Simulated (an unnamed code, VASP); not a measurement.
**One calculation of MgO, two programs**

```xyz
4
Lattice="3.3425 0.0000 0.0000 -1.6712 2.8947 0.0000 0.0000 0.0000 4.8116" Properties=species:S:1:pos:R:3 pbc="T T T"
Mg    0.0000    1.9298   -0.0987
Mg    1.6712    0.9649    2.3071
O     0.0000    1.9298    1.9031
O     1.6712    0.9649    4.3089
```

Change from the starting cell: epitaxial_xy strain +1.7%.

Alike in both runs: task single point; functional r2SCAN; k mesh 12 × 12 × 6; no spin polarisation.

|  | VASP | unnamed code |
| --- | --- | --- |
| version | VASP 6.6.1 | unnamed code |
| potentials or method | VASP PAW PBE potentials, release 64 (Mg, O) | plane waves, PAW |
| plane-wave cutoff (eV) | 520 | 500 |
| occupations | gaussian, width 0.01 eV | fixed |
| valence electrons in the cell | 16 | 32 |

VASP gave:

```
gap on the k mesh at the Fermi level (eV)                     : 4.03
pressure (GPa)                                                : -0.7
traceless stress, the component that is largest in VASP (GPa) : 0.19
```

**Question.** Which values does the unnamed code return?

**Answer.** gap on the k mesh at the Fermi level (eV): 4.04; pressure (GPa): -0.2; traceless stress, the component that is largest in VASP (GPa): 0.13.

VASP's potentials were made for PBE, not for r2SCAN. VASP's potentials hold 16 valence electrons a cell and the unnamed code's 32, so a difference there can come from the potentials and not from the codes.

Time and hardware:

- unnamed code: 3.9 s of wall time on 4 threads (processor not recorded), started by `dft run input.yaml --threads 4 --pin off --max-ram 3686MiB --backend cpu --events-out ev --progress --plain --runs-dir out`.

Each time is that of a single run on a shared host, so it is rough. A run may also have computed things that aren't shown. The unnamed code was a development build.
